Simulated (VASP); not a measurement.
Wanted: the native input for a VASP 6.6.1 run.

- Task: single point
- Functional: r2SCAN
- Potentials or basis: VASP PAW PBE potentials, release 64 (K_sv, Zn, F)
- Cutoff: 520 eV
- k mesh: 6 × 6 × 6
- Occupations: gaussian, width 0.05 eV
- Spin: no spin polarisation
- Dipole correction: no
- Further INCAR settings: ALGO = Normal; EDIFF = 1e-06; NBANDS = 29

Crystal: KZnF3.

```
K Zn F
1.0
     4.05000    0.00000    0.00000
     0.00000    4.05000    0.00000
     0.00000    0.00000    4.05000
K Zn F
1 1 3
Direct
  0.00000 0.00000 0.00000
  0.50000 0.50000 0.50000
  0.50000 0.50000 0.00000
  0.00000 0.50000 0.50000
  0.50000 0.00000 0.50000
```

One way to write it, as run:

POSCAR

```
KZnF3
1.0
    4.0500000000      0.0000000000      0.0000000000
    0.0000000000      4.0500000000      0.0000000000
    0.0000000000      0.0000000000      4.0500000000
K Zn F
1 1 3
Direct
    0.0000000000      0.0000000000      0.0000000000
    0.5000000000      0.5000000000      0.5000000000
    0.5000000000      0.5000000000      0.0000000000
    0.0000000000      0.5000000000      0.5000000000
    0.5000000000      0.0000000000      0.5000000000
```

INCAR.step1

```
SYSTEM = KZnF3
ALGO = Normal ; EDIFF = 1E-4
ENCUT = 520 ; GGA = PE
ISMEAR = 0 ; LASPH = .True.
LCHARG = .False. ; LREAL = .False.
LWAVE = .True. ; NBANDS = 29
NELM = 80 ; PREC = Accurate
SIGMA = 0.05
```

INCAR.step2

```
SYSTEM = KZnF3
ALGO = Normal ; EDIFF = 1E-6
ENCUT = 520 ; ISIF = 2
ISMEAR = 0 ; ISTART = 1
LASPH = .True. ; LCHARG = .True.
LELF = .True. ; LMIXTAU = .True.
LREAL = .False. ; LVHAR = .True.
LWAVE = .False. ; METAGGA = R2SCAN
NBANDS = 29 ; NELM = 80
PREC = Accurate ; SIGMA = 0.05
```

KPOINTS

```
k-points
0
Gamma
  6 6 6
  0 0 0
```

Potentials or basis: VASP PAW PBE potentials, release 64 (K_sv, Zn, F).

Launch:

```sh
$ cat potpaw_PBE.64/K_sv/POTCAR potpaw_PBE.64/Zn/POTCAR potpaw_PBE.64/F/POTCAR > POTCAR
$ cp INCAR.step1 INCAR
$ mpirun -np 1 vasp_std > vasp.out
$ cp INCAR.step2 INCAR
$ mpirun -np 1 vasp_std > vasp.out
```

Results of the run:

```yaml
Pressure: 0.0 GPa
Band_gap_on_the_k_mesh: 4.58 eV (least direct gap 6.56 eV)
```

Caveat: the PAW data sets were made with another functional, which shifts forces and pressure a little.

Run time: 100 s on 1 thread of Intel(R) Xeon(R) Platinum 8488C (Sapphire Rapids), on a shared host, peak memory 0.19 GiB.
